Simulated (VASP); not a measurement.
Here is a VASP 6.6.1 calculation.

Contents of INCAR:

```
SYSTEM = HfN
PREC = Accurate ; ENCUT = 600
EDIFF = 1E-6 ; ISMEAR = -1
SIGMA = 0.15 ; LREAL = .False.
LASPH = .True. ; NELM = 120
ALGO = Normal ; ISIF = 2
LWAVE = .False. ; LCHARG = .True.
GGA = RP ; LELF = .True.
LVHAR = .True. ; NBANDS = 14
GGA_COMPAT = .False.
```

Contents of KPOINTS:

```
regular mesh
0
Gamma
  16 16 16
  0 0 0
```

Contents of POSCAR:

```
HfN
1.0
    0.0000000000      2.2877773713      2.2877773713
    2.2877773713      0.0000000000      2.2877773713
    2.2877773713      2.2877773713      0.0000000000
Hf N
1 1
Direct
    0.0000000000      0.0000000000      0.0000000000
    0.5000000000      0.5000000000      0.5000000000
```

Potentials or basis: VASP PAW PBE potentials, release 64 (Hf_pv, N).

Command:

```console
$ cat potpaw_PBE.64/Hf_pv/POTCAR potpaw_PBE.64/N/POTCAR > POTCAR
$ mpirun -np 1 vasp_std > vasp.out
```

(1) Predict the band gap on the k mesh.

(2) Estimate the pressure.

## Answers

(1) zero (an odd number of electrons rules out a gap without spin polarisation).

(2) -2.4 GPa.

Caveat: the PAW data sets were made with another functional, which shifts forces and pressure a little; spin-orbit coupling is left out, which moves the levels of the heavy elements; an odd number of electrons without spin polarisation forces a metal; a magnetic or distorted state may lie lower.

Cost: the RPBE single point behind this (2 atoms in its input) took 60 s of wall time on one MPI rank of Intel Xeon 8481C. The host was shared with other jobs.
